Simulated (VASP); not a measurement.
Write the native input for VASP 6.6.1 that does the following.

- Task: single point
- Functional: LDA
- Potentials or basis: VASP PAW LDA potentials, release 64 (Be, Co)
- Cutoff: 520 eV
- k mesh: 16 × 16 × 16
- Occupations: gaussian, width 0.1 eV
- Spin: collinear spin, ferromagnetic start
- Starting moments: [0.0, 0.47] μB
- Dipole correction: no
- Further INCAR settings: ALGO = Normal; EDIFF = 1e-07; NBANDS = 16

The structure of BeCo lies in POSCAR:

```
BeCo
1.0
    2.5379475704      0.0000000000      0.0000000000
    0.0000000000      2.5379475704      0.0000000000
    0.0000000000      0.0000000000      2.5379475704
Be Co
1 1
Direct
    0.0000000000      0.0000000000      0.0000000000
    0.5000000000      0.5000000000      0.5000000000
```

The input as run:

INCAR

```
  PREC = Accurate
  ENCUT = 520
  EDIFF = 1E-7
  ISMEAR = 0
  SIGMA = 0.1
  LREAL = F
  LASPH = T
  NELM = 150
  ALGO = Normal
  ISIF = 2
  LWAVE = F
  LCHARG = F
  ISPIN = 2
  MAGMOM = 0 0.47
  LORBIT = 11
  LMAXMIX = 4
  GGA = CA
  NBANDS = 16
```

KPOINTS

```
Automatic mesh
0
Gamma
  16 16 16
```

Potentials or basis: VASP PAW LDA potentials, release 64 (Be, Co).

Run with:

```console
$ cat potpaw_LDA.64/Be/POTCAR potpaw_LDA.64/Co/POTCAR > POTCAR
$ mpirun -np 1 vasp_std > vasp.out
```

Results of the run:

The pressure is 0.3 GPa, the net moment is 0.30 μB per cell and the site moments are Be -0.01; Co +0.31 μB. The valence electrons inside the program's atomic spheres are Be 1.26; Co 8.63.

Run time: 52 s on 1 thread of AMD EPYC 9R45 (Zen 5), on a shared host, peak memory 0.14 GiB.
